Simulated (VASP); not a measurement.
Here is a VASP 6.6.1 calculation.

INCAR

```
PREC = Accurate
ENCUT = 520
EDIFF = 1E-6
ISMEAR = 0
SIGMA = 0.1
LREAL = F
LASPH = T
NELM = 80
ALGO = Normal
ISIF = 2
LWAVE = F
LCHARG = F
GGA = PE
NBANDS = 19
```

File KPOINTS:

```
Automatic mesh
0
Gamma
  8 8 8
```

The input POSCAR:

```
Cr
1.0
   -2.2461480778      2.2461480778      1.2241579814
    2.2461480778     -2.2461480778      1.2241579814
    2.2461480778      2.2461480778     -1.2241579814
Cr
2
Direct
    0.0000000000      0.0000000000      0.0000000000
    0.7500000000      0.2500000000      0.5000000000
```

Potentials or basis: VASP PAW PBE potentials, release 64 (Cr_pv).

Launch:

```sh
$ cat potpaw_PBE.64/Cr_pv/POTCAR > POTCAR
$ mpirun -np 1 vasp_std > vasp.out
```

**Question.** Estimate the band gap on the k mesh.

**Answer.** Zero (band 12 reaches 11.20 eV, above the bottom of band 13 at 9.88 eV).

**Question.** Predict the pressure.

**Answer.** -0.2 GPa.

Stress tensor (GPa, compression positive):
```
-0.27  0.00  0.00
 0.00 -0.27  0.00
 0.00  0.00 -0.15
```

Caveat: the k points lie up to 0.37 Å⁻¹ apart; the run has no spin polarisation. Spin polarisation is off, so any magnetic state and its effect on volume and gap are missing.

Time and hardware: the PBE single point behind this (2 atoms in its input) took 29 s on one MPI rank of Intel Xeon Platinum 8488C (Sapphire Rapids). The host was shared with other jobs.
